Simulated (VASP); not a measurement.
# MgCd3Te4 (P-43m) in VASP: further runs, part 2 of 3

VASP 6.6.1.

## 3. Single point, PBE (37.94 Å³/atom)

This run uses another cell than the first one, of 37.94 Å³/atom.

File INCAR:

```
SYSTEM = MgCd3Te4
PREC = Accurate
ENCUT = 520
EDIFF = 1E-6
ISMEAR = 0
SIGMA = 0.01
LREAL = .FALSE.
LASPH = .TRUE.
NELM = 80
ALGO = Normal
ISIF = 2
LWAVE = .FALSE.
LCHARG = .FALSE.
GGA = PE
NBANDS = 41
```

File KPOINTS:

```
regular mesh
0
G
  4 4 4
  0 0 0
```

File POSCAR:

```
MgCd3Te4
1.0
    6.7204169435      0.0000000000      0.0000000000
    0.0000000000      6.7204169435      0.0000000000
    0.0000000000      0.0000000000      6.7204169435
Mg Te Cd
1 4 3
Direct
    0.0000000000      0.0000000000      0.0000000000
    0.2472029275      0.2472029275      0.2472029275
    0.7527970725      0.7527970725      0.2472029275
    0.7527970725      0.2472029275      0.7527970725
    0.2472029275      0.7527970725      0.7527970725
    0.5000000000      0.5000000000      0.0000000000
    0.5000000000      0.0000000000      0.5000000000
    0.0000000000      0.5000000000      0.5000000000
```

Potentials or basis: VASP PAW PBE potentials, release 64 (Mg, Te, Cd).

Run with:

```console
cat potpaw_PBE.64/Mg/POTCAR potpaw_PBE.64/Te/POTCAR potpaw_PBE.64/Cd/POTCAR > POTCAR
mpirun -np 1 vasp_std > vasp.out
```

OUTCAR:

```text
SYSTEM = MgCd3Te4
   PREC = Accurate
   ENCUT = 520
   EDIFF = 1E-6
   ISMEAR = 0
   LREAL = .FALSE.
   LASPH = .TRUE.
   NELM = 80
   ISIF = 2
   GGA = PE

 ion  position               nearest neighbor table
   1  0.000  0.000  0.000-   2 2.88   3 2.88   4 2.88   5 2.88
   2  0.247  0.247  0.247-   1 2.88   6 2.92   7 2.92   8 2.92
   3  0.753  0.753  0.247-   1 2.88   6 2.92   7 2.92   8 2.92
   4  0.753  0.247  0.753-   1 2.88   6 2.92   7 2.92   8 2.92
   5  0.247  0.753  0.753-   1 2.88   6 2.92   7 2.92   8 2.92
   6  0.500  0.500  0.000-   2 2.92   3 2.92   4 2.92   5 2.92
   7  0.500  0.000  0.500-   2 2.92   3 2.92   4 2.92   5 2.92
   8  0.000  0.500  0.500-   2 2.92   3 2.92   4 2.92   5 2.92

  LATTYP: Found a simple cubic cell.
 ALAT       =     6.7204169435

  Lattice vectors:

 A1 = (   6.7204169435,   0.0000000000,   0.0000000000)
 A2 = (   0.0000000000,   6.7204169435,   0.0000000000)
 A3 = (   0.0000000000,   0.0000000000,   6.7204169435)

Analysis of symmetry for initial positions (statically):
=====================================================================
 Subroutine PRICEL returns:
 Original cell was already a primitive cell.

 Routine SETGRP: Setting up the symmetry group for a
 simple cubic supercell.

 Subroutine GETGRP returns: Found 24 space group operations
 (whereof 24 operations were pure point group operations)
 out of a pool of 48 trial point group operations.

The static configuration has the point symmetry T_d .

Analysis of symmetry for dynamics (positions and initial velocities):
=====================================================================
 Subroutine PRICEL returns:
 Original cell was already a primitive cell.

 Routine SETGRP: Setting up the symmetry group for a
 simple cubic supercell.

 Subroutine GETGRP returns: Found 24 space group operations
 (whereof 24 operations were pure point group operations)
 out of a pool of 48 trial point group operations.

The dynamic configuration has the point symmetry T_d .

 Subroutine INISYM returns: Found 24 space group operations
 (whereof 24 operations are pure point group operations),
 and found     1 'primitive' translations

----------------------------------------------------------------------------------------

                                     Primitive cell

  volume of cell :     303.5209

  direct lattice vectors                    reciprocal lattice vectors
     6.720416944  0.000000000  0.000000000     0.148800291  0.000000000  0.000000000
     0.000000000  6.720416944  0.000000000     0.000000000  0.148800291  0.000000000
     0.000000000  0.000000000  6.720416944     0.000000000  0.000000000  0.148800291

  length of vectors
     6.720416944  6.720416944  6.720416944     0.148800291  0.148800291  0.148800291

  position of ions in fractional coordinates (direct lattice)
     0.000000000  0.000000000  0.000000000
     0.247202927  0.247202927  0.247202927
     0.752797073  0.752797073  0.247202927
     0.752797073  0.247202927  0.752797073
     0.247202927  0.752797073  0.752797073
     0.500000000  0.500000000  0.000000000
     0.500000000  0.000000000  0.500000000
     0.000000000  0.500000000  0.500000000

[... 43 lines left out ...]
  0.500000  0.250000  0.000000     12.000000
  0.500000  0.500000  0.000000      3.000000
  0.250000  0.250000  0.250000      8.000000
  0.500000  0.250000  0.250000     12.000000
  0.500000  0.500000  0.250000      6.000000
  0.500000  0.500000  0.500000      1.000000
   k-points           NKPTS =     10   k-points in BZ     NKDIM =     10   number of bands    NBANDS=     41
   number of dos      NEDOS =    301   number of ions     NIONS =      8
   total plane-waves  NPLWV = 125000
   dimension x,y,z NGX =    50 NGY =   50 NGZ =   50
   dimension x,y,z NGXF=   100 NGYF=  100 NGZF=  100
   ions per type =               1   4   3
   NGX,Y,Z   is equivalent  to a cutoff of  12.37, 12.37, 12.37 a.u.
   NGXF,Y,Z  is equivalent  to a cutoff of  24.74, 24.74, 24.74 a.u.
 SYSTEM =  MgCd3Te4
   PREC   = accura    normal or accurate (medium, high low for compatibility)
   ISTART =      0    job   : 0-new  1-cont  2-samecut
   ICHARG =      2    charge: 1-file 2-atom 10-const
   ISPIN  =      1    spin polarized calculation?
   LNONCOLLINEAR =      F non collinear calculations
   LSORBIT =      F    spin-orbit coupling
   LASPH  =      T    aspherical Exc in radial PAW
   ENCUT  =  520.0 eV  38.22 Ry    6.18 a.u.  12.50 12.50 12.50*2*pi/ulx,y,z
   NELM   =     80;   NELMIN=  2; NELMDL= -5     # of ELM steps
   EDIFF  = 0.1E-05   stopping-criterion for ELM
   LREAL  =      F    real-space projection
   EDIFFG = 0.1E-04   stopping-criterion for IOM
   NSW    =      0    number of steps for IOM
   IBRION =     -1    ionic relax: 0-MD 1-quasi-New 2-CG
   NFREE  =      0    steps in history (QN), initial steepest desc. (CG)
   ISIF   =      2    stress and relaxation
   ISYM   =      2    0-nonsym 1-usesym 2-fastsym
   POTIM  = 0.5000    time-step for ionic-motion
   TEBEG  =    0.0;   TEEND  =   0.0 temperature during run
   PSTRESS=    0.0 pullay stress
   NELECT =      62.0000    total number of electrons
   NUPDOWN=      -1.0000    fix difference up-down
   EMIN   =  10.00;   EMAX   =-10.00  energy-range for DOS
   EFERMI =   0.00;   METHOD = LEGACY
   ISMEAR =     0;   SIGMA  =   0.01  broadening in eV -4-tet -1-fermi 0-gaus
   EFERMI_NEDOS =   21; number of points for ismear=-14 and -15
   IALGO  =     38    algorithm
   IMIX   =      4    mixing-type and parameters
     AMIX     =   0.40;   BMIX     =  1.00
     AMIX_MAG =   1.60;   BMIX_MAG =  1.00
  volume/ion in A,a.u.               =      37.94       256.03
  Fermi-wavevector in a.u.,A,eV,Ry     =   0.964145  1.821971 12.647653  0.929576
  Thomas-Fermi vector in A             =   2.093752
   LORBIT       =      0    0 simple, 1 ext, 2 COOP (PROOUT), +10 PAW based schemes
   GGA     = PE    functional components
   LHFCALC =     F    Hartree Fock is set to
   AEXX    =    0.0000 exact exchange contribution
   IVDW    =     0    specifies the selected vdW correction
   LEPSILON=     F    determine dielectric tensor
   LRPA    =     F    only Hartree local field effects (RPA)
 non-spin polarized calculation
 Gauss-broadening in eV      SIGMA  =   0.01
  energy-cutoff  :      520.00
  volume of cell :      303.52
 maximum number of plane-waves:      8217
 NGX is ok and might be reduce to    50
   NGX = 25   NGY = 25   NGZ = 25

 number of electron      61.9999974 magnetization

 Free energy of the ion-electron system (eV)
  ---------------------------------------------------
  ext. energy  EPLUGINS =         0.00000000
  ---------------------------------------------------
  free energy    TOTEN  =       -20.72694492 eV

  energy without entropy =      -20.72694492  energy(sigma->0) =      -20.72694492

 E-fermi :   1.4145     XC(G=0):  -7.9384

 val. band max:        1.3229752959   @ k =   0.0000   0.0000   0.0000
 cond. band min:       2.1356117668   @ k =   0.0000   0.0000   0.0000
 fundamental gap:      0.8126364710
 Fermi energy:         1.4145043296

 k-point     1 :       0.0000    0.0000    0.0000
  band No.  band energies     occupation
      1      -9.0731      2.00000
      2      -8.6378      2.00000
      3      -8.6378      2.00000
      4      -8.6378      2.00000
      5      -6.4752      2.00000
      6      -6.4752      2.00000
[... 429 lines left out ...]
     40       6.6663      0.00000
     41       6.6820      0.00000

------------------------ aborting loop because EDIFF is reached ----------------------------------------

  FORCE on cell =-STRESS in cart. coord.  units (eV):
  Direction    XX          YY          ZZ          XY          YZ          ZX
  --------------------------------------------------------------------------------------
  -------------------------------------------------------------------------------------
  Total       -3.2839048     -3.2839048     -3.2839048     -0.0000000      0.0000000      0.0000000
  in kB      -17.3345465    -17.3345465    -17.3345465     -0.0000000      0.0000000      0.0000000
  external PRESSURE =     -17.3345465 kB  Pullay stress =       0.0000000 kB

 VOLUME and BASIS-vectors are now :
 -----------------------------------------------------------------------------
  energy-cutoff  :      520.00
  volume of cell :      303.52
      direct lattice vectors                 reciprocal lattice vectors
     6.720416944  0.000000000  0.000000000     0.148800291  0.000000000  0.000000000
     0.000000000  6.720416944  0.000000000     0.000000000  0.148800291  0.000000000
     0.000000000  0.000000000  6.720416944     0.000000000  0.000000000  0.148800291

 POSITION                                       TOTAL-FORCE (eV/Angst)
 -----------------------------------------------------------------------------------
      0.00000      0.00000      0.00000         0.000000     -0.000000     -0.000000
      1.66131      1.66131      1.66131         0.005733      0.005733      0.005733
      5.05911      5.05911      1.66131        -0.005733     -0.005733      0.005733
      5.05911      1.66131      5.05911        -0.005733      0.005733     -0.005733
      1.66131      5.05911      5.05911         0.005733     -0.005733     -0.005733
      3.36021      3.36021      0.00000         0.000000     -0.000000     -0.000000
      3.36021      0.00000      3.36021        -0.000000     -0.000000     -0.000000
      0.00000      3.36021      3.36021         0.000000     -0.000000     -0.000000
 -----------------------------------------------------------------------------------
    total drift:                               -0.000000     -0.000000     -0.000000

  FREE ENERGIE OF THE ION-ELECTRON SYSTEM (eV)
  ---------------------------------------------------
  free  energy   TOTEN  =       -20.7269449185 eV

  energy  without entropy=      -20.7269449185  energy(sigma->0) =      -20.72694492
```

Run time: 79 s. Hardware: 1 thread of AMD EPYC 9R45 (Zen 5), shared host; peak memory 0.38 GiB.

What came out:

```
Free energy            : -20.7269 eV
Pressure               : -1.7 GPa
Largest force          : 0.010 eV/Å
Band gap on the k mesh : 0.81 eV
```

Forces on the atoms (eV/Å):
```
Mg   0.000  0.000  0.000
Te   0.006  0.006  0.006
Te  -0.006 -0.006  0.006
Te  -0.006  0.006 -0.006
Te   0.006 -0.006 -0.006
Cd   0.000  0.000  0.000
Cd   0.000  0.000  0.000
Cd   0.000  0.000  0.000
```

Levels at points of the mesh, in eV from the valence-band top:
```tsv
k point	band 28	band 29	band 30	band 31	band 32	band 33	band 34	band 35
(0.00, 0.00, 0.00)	-1.36	0.00	0.00	0.00	0.81	2.56	2.56	2.89
(0.50, 0.00, 0.00)	-0.86	-0.86	-0.71	-0.71	2.81	2.93	3.56	3.58
(0.50, 0.50, 0.00)	-0.63	-0.63	-0.60	-0.45	2.94	3.02	3.02	3.73
(0.50, 0.50, 0.50)	-0.50	-0.48	-0.48	-0.48	1.80	1.80	1.80	2.70
```

Caveat: spin-orbit coupling is left out, which moves the levels of the heavy elements.

[end of part 2 of 3]
